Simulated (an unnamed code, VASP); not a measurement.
CeSb2H2O6: VASP beside the unnamed code

```xyz
11
Lattice="2.9886 5.1764 0.0000 -2.9886 5.1764 0.0000 0.0000 0.0000 5.8973" Properties=species:S:1:pos:R:3 pbc="T T T"
Ce    0.0001    0.0001    2.9486
Sb    0.0000    6.9019    0.9441
Sb    0.0001    3.4509    4.9532
O     0.3620    8.6309    1.5835
O    -1.6788    6.3512    1.5829
O     1.3158    5.7235    1.5838
O     1.3164    4.6290    4.3138
O     0.3625    1.7218    4.3144
O    -1.6784    4.0013    4.3134
H     0.0005    6.9018    5.1402
H    -0.0003    3.4513    0.7571
```

Alike in both runs: functional PBE; k mesh 4 × 4 × 4; occupations fermi-dirac, width 0.0174 eV; no spin polarisation.

The unnamed code relaxed the structure, and its values are those at the end. VASP's run is a single point on that final structure, the one shown.

|  | VASP | unnamed code |
| --- | --- | --- |
| version | VASP 6.6.1 | unnamed code |
| potentials or method | VASP PAW PBE potentials, release 64 (Ce, Sb, O, H) | PAW plane waves |
| plane-wave cutoff (eV) | 520 | 420 |
| valence electrons in the cell | 60 | 80 |

The unnamed code gave:

```
gap on the k mesh at the Fermi level (eV) : 2.07
pressure (GPa)                            : 2.9
rms of the force components (eV/Å)        : 0.001
```

Q: What did VASP give for the same quantities?

A: gap on the k mesh at the Fermi level (eV): 2.03; pressure (GPa): 3.6; rms of the force components (eV/Å): 0.098.

VASP's potentials hold 60 valence electrons a cell and the unnamed code's 80, so a difference there can come from the potentials and not from the codes. The unnamed code's warnings: stress scf threshold loose, structure snapped to symmetry.

Neither program's run includes spin-orbit coupling.

Time and hardware:

|  | VASP | unnamed code |
| --- | --- | --- |
| wall time | not given | 266 s |
| run on | 1 core | 2 threads |
| processor | Intel Xeon 6975P-C (Granite Rapids) | Arm Neoverse V1 |
| launch command | `mpirun -np 1 vasp_std > vasp.out` | `dft run input.yaml --threads 2 --pin off --max-ram 3584MiB --backend cpu --events-out ev --progress --plain --runs-dir out` |

Each time is that of a single run on a shared host, so it is rough. The unnamed code's time covers its whole relaxation, of 14 steps. The unnamed code was a development build.
